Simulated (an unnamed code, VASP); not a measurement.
**SnH3: VASP beside the unnamed code**

```xyz
16
Lattice="6.3615 0.0000 0.0000 0.0000 4.0383 0.0000 -2.3996 0.0000 7.4830" Properties=species:S:1:pos:R:3 pbc="T T T"
H     1.6044    1.0053    1.5892
H     3.5573    3.0245    2.1522
H     2.3575    3.0330    5.8937
H     0.4045    1.0139    5.3307
H    -0.1815    3.0094    7.1182
H     2.9436    0.9902    4.1063
H     4.1434    1.0289    0.3648
H     1.0183    3.0481    3.3767
H    -2.1086    0.9270    6.5952
H     4.8707    2.9462    4.6293
H     6.0705    3.1113    0.8878
H    -0.9088    1.0921    2.8537
Sn    1.1414    4.0296    0.3672
Sn    4.0203    2.0104    3.3743
Sn    2.8205    0.0087    7.1158
Sn   -0.0584    2.0279    4.1087
```

Alike in both runs: task single point; functional r2SCAN; k mesh 4 × 6 × 4; no spin polarisation.

```csv
,VASP,unnamed code
version,VASP 6.6.1,unnamed code
potentials or method,"VASP PAW PBE potentials, release 64 (H, Sn_d)",PAW plane waves
plane-wave cutoff (eV),520,500
occupations,"fermi-dirac, width 0.1 eV",fermi-dirac
valence electrons in the cell,68,68
```

|  | VASP | unnamed code | unnamed code less VASP |
| --- | --- | --- | --- |
| pressure (GPa) | 17.2 | 17.2 | +0.05 |
| traceless stress, the component that is largest in VASP (GPa) | 14.70 | 14.48 | -0.222 |
| rms of the force components (eV/Å) | 2.380 | 2.348 | -0.0319 |

VASP's potentials were made for PBE, not for r2SCAN. Atom by atom the forces differ by 0.034 eV/Å (rms over components).
